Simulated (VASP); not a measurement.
**Mg: single point with PBEsol**

The system is Mg.

```
Mg
1.0
    -1.44747    1.44747    1.44747
     1.44747   -1.44747    1.44747
     1.44747    1.44747   -1.44747
Mg
1
Cartesian
  0.0000 0.0000 0.0000
```

This isn't the form of Mg at room conditions, which is hcp.

```json
{"Program": "VASP 6.6.1", "Task": "single point", "Functional": "PBEsol", "Potentials or basis": "VASP PAW PBE potentials, release 64 (Mg)", "Cutoff": "600 eV", "k mesh": "20 × 20 × 20", "Occupations": "gaussian, width 0.1 eV", "Spin": "no spin polarisation"}
```

The pressure is 76.4 GPa. The band gap on the k mesh is zero (bands 1 and 2 overlap by 4.79 eV).

Levels at points of the mesh, in eV from the Fermi level:
| k point | band 1 | band 2 | band 3 | band 4 |
| --- | --- | --- | --- | --- |
| (0.00, 0.00, 0.00) | -10.19 | 17.90 | 17.90 | 17.90 |
| (0.50, 0.00, 0.00) | -2.42 | -0.97 | 11.05 | 15.15 |
| (0.50, 0.50, 0.50) | 3.82 | 3.82 | 6.46 | 6.46 |

Wall time 15 s on 1 thread of Intel Xeon 8481C (shared host), peak memory 0.14 GiB.

Caveat: the cell stands under pressure; the PAW data sets were made with another functional, which shifts forces and pressure a little.
